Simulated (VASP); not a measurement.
A run of VASP 6.6.1 is set up as follows.

The input INCAR:

```
SYSTEM = MgO
  PREC = Accurate
  ENCUT = 520
  EDIFF = 1E-6
  ISMEAR = 0
  SIGMA = 0.02
  LREAL = .FALSE.
  LASPH = .TRUE.
  NELM = 120
  ALGO = Normal
  ISIF = 2
  LWAVE = .FALSE.
  LCHARG = .TRUE.
  LDIPOL = .TRUE.
  IDIPOL = 3
  DIPOL = 0.5 0.5 0.500
  GGA = PE
  IVDW = 12
  LELF = .TRUE.
  LVHAR = .TRUE.
  LVACPOTAV = .TRUE.
  NBANDS = 11
  GGA_COMPAT = .FALSE.
  NELMDL = -8
```

File KPOINTS:

```
Automatic mesh
0
G
  9 9 1
  0 0 0
```

The input POSCAR:

```
MgO
1.0
    3.1300000000      0.0000000000      0.0000000000
   -1.5650000000      2.7106595138      0.0000000000
    0.0000000000      0.0000000000     28.0000000000
Mg O
1 1
Direct
    0.3333333333      0.6666666667      0.5178571429
    0.6666666667      0.3333333333      0.4821428571
```

Potentials or basis: VASP PAW PBE potentials, release 64 (Mg, O).

Launch:

```sh
$ cat potpaw_PBE.64/Mg/POTCAR potpaw_PBE.64/O/POTCAR > POTCAR
$ mpirun -np 1 vasp_std > vasp.out
```

Question: Estimate the dispersion energy per atom.

Answer: -0.087 eV.

Question: Predict the largest force.

Answer: 4.280 eV/Å.

Forces in eV/Å, atoms in the order of the input:
```
Mg   0.000  0.000 -4.280
O    0.000  0.000  4.280
```

The PBE+D3(BJ) single point behind this (2 atoms in its input) needed 62 s of wall time on one MPI rank of Intel Xeon 8481C. The host was shared with other jobs, which can slow a run.
